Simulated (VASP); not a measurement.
# GaSb in VASP: a series of runs, part 2 of 3

VASP 6.6.1. The steps go on from the part before.

### 3 Single point, PBE+D3(BJ)

File INCAR:

```
SYSTEM = GaSb
ALGO     = Normal         ! electronic algorithm
DIPOL    = 0.5 0.5 0.500
EDIFF    = 1E-6           ! SCF threshold, eV
ENCUT    = 400            ! plane-wave cutoff, eV
GGA      = PE             ! functional
GGA_COMPAT= .FALSE.      
IDIPOL   = 3            
ISIF     = 2              ! what is computed and relaxed
ISMEAR   = 0              ! smearing method
IVDW     = 12             ! dispersion correction
LASPH    = .TRUE.         ! aspherical terms in the spheres
LCHARG   = .TRUE.         ! write CHGCAR
LDIPOL   = .TRUE.       
LELF     = .TRUE.         ! ELF
LREAL    = .FALSE.        ! projectors in reciprocal space
LVACPOTAV= .TRUE.       
LVHAR    = .TRUE.       
LWAVE    = .FALSE.        ! write WAVECAR
NBANDS   = 16             ! bands
NELM     = 120            ! most SCF steps
NELMDL   = -8           
PREC     = Accurate       ! precision mode
SIGMA    = 0.01           ! smearing width, eV
```

File KPOINTS:

```
k-points
0
G
  9 9 1
  0 0 0
```

File POSCAR:

```
GaSb
1.0
    4.2740000000      0.0000000000      0.0000000000
   -2.1370000000      3.7013925758      0.0000000000
    0.0000000000      0.0000000000     28.0000000000
Ga Sb
1 1
Direct
    0.3333333333      0.6666666667      0.5107857143
    0.6666666667      0.3333333333      0.4892142857
```

Potentials or basis: VASP PAW PBE potentials, release 64 (Ga_d, Sb).

On the command line:

```bash
$ cat potpaw_PBE.64/Ga_d/POTCAR potpaw_PBE.64/Sb/POTCAR > POTCAR
$ mpirun -np 1 vasp_std > vasp.out
```

OUTCAR:

```text
SYSTEM = GaSb
   EDIFF = 1E-6
   ENCUT = 400
   GGA = PE
   ISIF = 2
   ISMEAR = 0
   IVDW = 12
   LASPH = .TRUE.
   LREAL = .FALSE.
   NELM = 120
   NELMDL = -8
   PREC = Accurate
 IVDW          = 12

 ion  position               nearest neighbor table
   1  0.333  0.667  0.511-   2 2.54   2 2.54   2 2.54
   2  0.667  0.333  0.489-   1 2.54   1 2.54   1 2.54

  LATTYP: Found a hexagonal cell.
 ALAT       =     4.2740000000
 C/A-ratio  =     6.5512400562

  Lattice vectors:

 A1 = (   4.2740000000,   0.0000000000,   0.0000000000)
 A2 = (  -2.1370000000,   3.7013925758,   0.0000000000)
 A3 = (   0.0000000000,   0.0000000000,  28.0000000000)

Analysis of symmetry for initial positions (statically):
=====================================================================
 Subroutine PRICEL returns:
 Original cell was already a primitive cell.

 Routine SETGRP: Setting up the symmetry group for a
 hexagonal supercell.

 Subroutine GETGRP returns: Found  6 space group operations
 (whereof  6 operations were pure point group operations)
 out of a pool of 24 trial point group operations.

The static configuration has the point symmetry C_3v.
[... 154 lines left out ...]

 val. band max:       -3.7303395094   @ k =   0.3333   0.3333   0.0000
 cond. band min:      -2.7154834092   @ k =   0.0000   0.0000   0.0000
 fundamental gap:      1.0148561002
 Fermi energy:        -3.6787944770

 k-point     1 :       0.0000    0.0000    0.0000
  band No.  band energies     occupation
      1     -18.4282      2.00000
      2     -18.3676      2.00000
      3     -18.3676      2.00000
      4     -18.3196      2.00000
      5     -18.3196      2.00000
      6     -13.9923      2.00000
[... 205 lines left out ...]
      3     -18.3663      2.00000
      4     -18.3279      2.00000
      5     -18.3005      2.00000
      6     -12.0510      2.00000
[... 8 lines left out ...]
     15       3.3497      0.00000
     16       3.3687      0.00000

------------------------ aborting loop because EDIFF is reached ----------------------------------------

 Edisp (eV)   -0.29469

 E8    (eV) :    -0.1475

  FORCE on cell =-STRESS in cart. coord.  units (eV):
  Direction    XX          YY          ZZ          XY          YZ          ZX
  --------------------------------------------------------------------------------------
  -------------------------------------------------------------------------------------
  Total       1.46382     1.46382     0.16273     0.00000     0.00000    -0.00000
  in kB       5.29469     5.29469     0.58860     0.00000     0.00000    -0.00000
  external pressure =        3.73 kB  Pullay stress =        0.00 kB

 VOLUME and BASIS-vectors are now :
 -----------------------------------------------------------------------------
  energy-cutoff  :      400.00
  volume of cell :      442.95
      direct lattice vectors                 reciprocal lattice vectors
     4.274000000  0.000000000  0.000000000     0.233972859  0.135084293  0.000000000
    -2.137000000  3.701392576  0.000000000     0.000000000  0.270168586  0.000000000
     0.000000000  0.000000000 28.000000000     0.000000000  0.000000000  0.035714286

 POSITION                                       TOTAL-FORCE (eV/Angst)
 -----------------------------------------------------------------------------------
     -0.00000      2.46760     14.30200         0.000000      0.000000      0.363829
      2.13700      1.23380     13.69800        -0.000000     -0.000000     -0.363829
 -----------------------------------------------------------------------------------
    total drift:                                0.000007     -0.000003     -0.000570

  FREE ENERGIE OF THE ION-ELECTRON SYSTEM (eV)
  ---------------------------------------------------
  free  energy   TOTEN  =        -6.8304683359 eV

  energy  without entropy=       -6.8304683359  energy(sigma->0) =       -6.83046834

 vacuum level on the upper side and lower side of the slab         0.956         1.422
```

Wall time 3.2 min (1 thread of Intel Xeon 8259CL, shared host); peak memory 0.38 GiB.

What came out:

| Quantity | Value |
| --- | --- |
| Free energy | -6.8305 eV |
| Largest force | 0.364 eV/Å |
| Band gap on the k mesh | 1.01 eV (least direct gap 1.11 eV) |
| Dispersion energy per atom | -0.147 eV |

Forces in eV/Å, atoms in the order of the input:
```
Ga   0.000  0.000  0.364
Sb   0.000  0.000 -0.364
```

Caveat: spin-orbit coupling is left out, which moves the levels of the heavy elements.

### 4 Single point, PBE+D3(BJ)

File INCAR:

```
SYSTEM = GaSb
PREC = Accurate
ENCUT = 400
EDIFF = 1E-6
ISMEAR = 0
SIGMA = 0.01
LREAL = .False.
LASPH = .True.
NELM = 120
ALGO = Normal
ISIF = 2
LWAVE = .False.
LCHARG = .True.
LDIPOL = .True.
IDIPOL = 3
DIPOL = 0.5 0.5 0.500
GGA = PE
IVDW = 12
LELF = .True.
LVHAR = .True.
LVACPOTAV = .True.
NBANDS = 16
GGA_COMPAT = .False.
NELMDL = -8
```

File KPOINTS:

```
regular mesh
0
Gamma
  9 9 1
  0 0 0
```

File POSCAR:

```
GaSb
1.0
    4.2740000000      0.0000000000      0.0000000000
   -2.1370000000      3.7013925758      0.0000000000
    0.0000000000      0.0000000000     28.0000000000
Ga Sb
1 1
Direct
    0.3333333333      0.6666666667      0.5161964286
    0.6666666667      0.3333333333      0.4838035714
```

Potentials or basis: VASP PAW PBE potentials, release 64 (Ga_d, Sb).

On the command line:

```bash
$ cat potpaw_PBE.64/Ga_d/POTCAR potpaw_PBE.64/Sb/POTCAR > POTCAR
$ mpirun -np 1 vasp_std > vasp.out
```

OUTCAR:

```text
SYSTEM = GaSb
   PREC = Accurate
   ENCUT = 400
   EDIFF = 1E-6
   ISMEAR = 0
   LREAL = .False.
   LASPH = .True.
   NELM = 120
   ISIF = 2
   GGA = PE
   IVDW = 12
   NELMDL = -8
 IVDW          = 12

 ion  position               nearest neighbor table
   1  0.333  0.667  0.516-   2 2.63   2 2.63   2 2.63
   2  0.667  0.333  0.484-   1 2.63   1 2.63   1 2.63

  LATTYP: Found a hexagonal cell.
 ALAT       =     4.2740000000
 C/A-ratio  =     6.5512400562

  Lattice vectors:

 A1 = (   4.2740000000,   0.0000000000,   0.0000000000)
 A2 = (  -2.1370000000,   3.7013925758,   0.0000000000)
 A3 = (   0.0000000000,   0.0000000000,  28.0000000000)

Analysis of symmetry for initial positions (statically):
=====================================================================
 Subroutine PRICEL returns:
 Original cell was already a primitive cell.

 Routine SETGRP: Setting up the symmetry group for a
 hexagonal supercell.

 Subroutine GETGRP returns: Found  6 space group operations
 (whereof  6 operations were pure point group operations)
 out of a pool of 24 trial point group operations.

The static configuration has the point symmetry C_3v.
[... 154 lines left out ...]

 val. band max:       -3.1650858360   @ k =   0.0000   0.0000   0.0000
 cond. band min:      -2.5790791053   @ k =   0.3333   0.3333   0.0000
 fundamental gap:      0.5860067308
 Fermi energy:        -3.0574332003

 k-point     1 :       0.0000    0.0000    0.0000
  band No.  band energies     occupation
      1     -17.9996      2.00000
      2     -17.9529      2.00000
      3     -17.9529      2.00000
      4     -17.8661      2.00000
      5     -17.8661      2.00000
      6     -13.4259      2.00000
[... 205 lines left out ...]
      3     -17.9584      2.00000
      4     -17.8744      2.00000
      5     -17.8507      2.00000
      6     -11.5758      2.00000
[... 8 lines left out ...]
     15       3.5442      0.00000
     16       3.6603      0.00000

------------------------ aborting loop because EDIFF is reached ----------------------------------------

 Edisp (eV)   -0.29264

 E8    (eV) :    -0.1464

  FORCE on cell =-STRESS in cart. coord.  units (eV):
  Direction    XX          YY          ZZ          XY          YZ          ZX
  --------------------------------------------------------------------------------------
  -------------------------------------------------------------------------------------
  Total       0.30825     0.30825    -0.53541     0.00000    -0.00000     0.00000
  in kB       1.11496     1.11496    -1.93659     0.00000    -0.00000     0.00000
  external pressure =        0.10 kB  Pullay stress =        0.00 kB

 VOLUME and BASIS-vectors are now :
 -----------------------------------------------------------------------------
  energy-cutoff  :      400.00
  volume of cell :      442.95
      direct lattice vectors                 reciprocal lattice vectors
     4.274000000  0.000000000  0.000000000     0.233972859  0.135084293  0.000000000
    -2.137000000  3.701392576  0.000000000     0.000000000  0.270168586  0.000000000
     0.000000000  0.000000000 28.000000000     0.000000000  0.000000000  0.035714286

 POSITION                                       TOTAL-FORCE (eV/Angst)
 -----------------------------------------------------------------------------------
     -0.00000      2.46760     14.45350        -0.000000      0.000000     -0.528088
      2.13700      1.23380     13.54650         0.000000     -0.000000      0.528088
 -----------------------------------------------------------------------------------
    total drift:                                0.000007     -0.000003     -0.000674

  FREE ENERGIE OF THE ION-ELECTRON SYSTEM (eV)
  ---------------------------------------------------
  free  energy   TOTEN  =        -6.8200882032 eV

  energy  without entropy=       -6.8200882032  energy(sigma->0) =       -6.82008820

 vacuum level on the upper side and lower side of the slab         0.843         1.458
```

OSZICAR:

```text
N       E                     dE             d eps       ncg     rms          rms(c)
DAV:   1     0.645124304841E+02    0.64512E+02   -0.61189E+03   480   0.634E+02
DAV:   2    -0.187735293767E+01   -0.66390E+02   -0.64395E+02   488   0.148E+02
DAV:   3    -0.655396202231E+01   -0.46766E+01   -0.46601E+01   496   0.427E+01
[... 17 lines left out ...]
DAV:  21    -0.652742288149E+01   -0.21134E-04   -0.60800E-07   384   0.217E-03    0.417E-04
DAV:  22    -0.652744182220E+01   -0.18941E-04   -0.99349E-07   416   0.234E-03    0.263E-04
DAV:  23    -0.652744589101E+01   -0.40688E-05   -0.75138E-08   376   0.144E-03    0.300E-04
DAV:  24    -0.652744759833E+01   -0.17073E-05   -0.29426E-08   376   0.718E-04    0.823E-05
DAV:  25    -0.652744777545E+01   -0.17712E-06   -0.19258E-09   400   0.304E-04
   1 F= -.68200882E+01 E0= -.68200882E+01  d E =-.650137E-54
```

stdout:

```text
POSCAR found type information on POSCAR GaSb
 POSCAR found :  2 types and       2 ions
 scaLAPACK will be used
 LDA part: xc-table for (Slater+PW92), standard interpolation
 POSCAR, INCAR and KPOINTS ok, starting setup
 FFT: planning ... GRIDC
 FFT: planning ... GRID_SOFT
 FFT: planning ... GRID
 WAVECAR not read
 entering main loop
 -----------------------------------------------------------------------------
|                                                                             |
|           W    W    AA    RRRRR   N    N  II  N    N   GGGG   !!!           |
|           W    W   A  A   R    R  NN   N  II  NN   N  G    G  !!!           |
|           W    W  A    A  R    R  N N  N  II  N N  N  G       !!!           |
|           W WW W  AAAAAA  RRRRR   N  N N  II  N  N N  G  GGG   !            |
|           WW  WW  A    A  R   R   N   NN  II  N   NN  G    G                |
|           W    W  A    A  R    R  N    N  II  N    N   GGGG   !!!           |
|                                                                             |
|     Did not find any points to average over, which means that no vacuum     |
|     field-free region was found. Please increase the size of  your cell     |
|     in the dimension of the dipole correction to obtain accurate            |
|     workfunction values.                                                    |
|                                                                             |
 -----------------------------------------------------------------------------
```

Wall time 3.4 min (1 thread of Intel Xeon 8259CL, shared host); peak memory 0.39 GiB.

Results:

| Property | Result |
| --- | --- |
| Free energy | -6.8201 eV |
| Largest force | 0.528 eV/Å |
| Band gap on the k mesh | 0.59 eV (least direct gap 1.17 eV) |
| Dispersion energy per atom | -0.146 eV |

Forces on the atoms (eV/Å):
```
Ga   0.000  0.000 -0.528
Sb   0.000  0.000  0.528
```

Caveat: spin-orbit coupling is left out, which moves the levels of the heavy elements.

### 5 Single point, PBE+D3(BJ)

File INCAR:

```
ALGO     = Normal         # electronic algorithm
DIPOL    = 0.5 0.5 0.500
EDIFF    = 1E-6           # SCF threshold, eV
ENCUT    = 400            # plane-wave cutoff, eV
GGA      = PE             # functional
GGA_COMPAT= F            
IDIPOL   = 3            
ISIF     = 2              # what is computed and relaxed
ISMEAR   = 0              # smearing method
IVDW     = 12             # dispersion correction
LASPH    = T              # aspherical terms in the spheres
LCHARG   = F              # write CHGCAR
LDIPOL   = T            
LREAL    = F              # projectors in reciprocal space
LWAVE    = F              # write WAVECAR
NBANDS   = 16             # bands
NELM     = 120            # most SCF steps
NELMDL   = -8           
PREC     = Accurate       # precision mode
SIGMA    = 0.01           # smearing width, eV
```

File KPOINTS:

```
k-points
0
Gamma
  9 9 1
```

File POSCAR:

```
GaSb
1.0
    4.2740000000      0.0000000000      0.0000000000
   -2.1370000000      3.7013925758      0.0000000000
    0.0000000000      0.0000000000     28.0000000000
Ga Sb
1 1
Direct
    0.3333333333      0.6666666667      0.5026964286
    0.6666666667      0.3333333333      0.4973035714
```

On the command line:

```bash
$ cat potpaw_PBE.64/Ga_d/POTCAR potpaw_PBE.64/Sb/POTCAR > POTCAR
$ mpirun -np 1 vasp_std > vasp.out
```

Wall time 3.2 min (1 thread of Intel Xeon 8259CL, shared host); peak memory 0.39 GiB.

It converged, with:

* Free energy: -6.6131 eV
* Largest force: 0.308 eV/Å
* Band gap on the k mesh: 0.21 eV (least direct gap 0.95 eV)
* Dispersion energy per atom: -0.148 eV

Forces in eV/Å, atoms in the order of the input:
```
Ga   0.000  0.000  0.308
Sb   0.000  0.000 -0.308
```

Levels at points of the mesh, in eV from the valence-band top:
| k point | band 7 | band 8 | band 9 | band 10 | band 11 | band 12 |
| --- | --- | --- | --- | --- | --- | --- |
| (0.00, 0.00, 0.00) | -2.21 | -0.74 | -0.74 | 0.21 | 3.62 | 3.88 |

Caveat: spin-orbit coupling is left out, which moves the levels of the heavy elements.

(Part 2 of 3 ends here.)
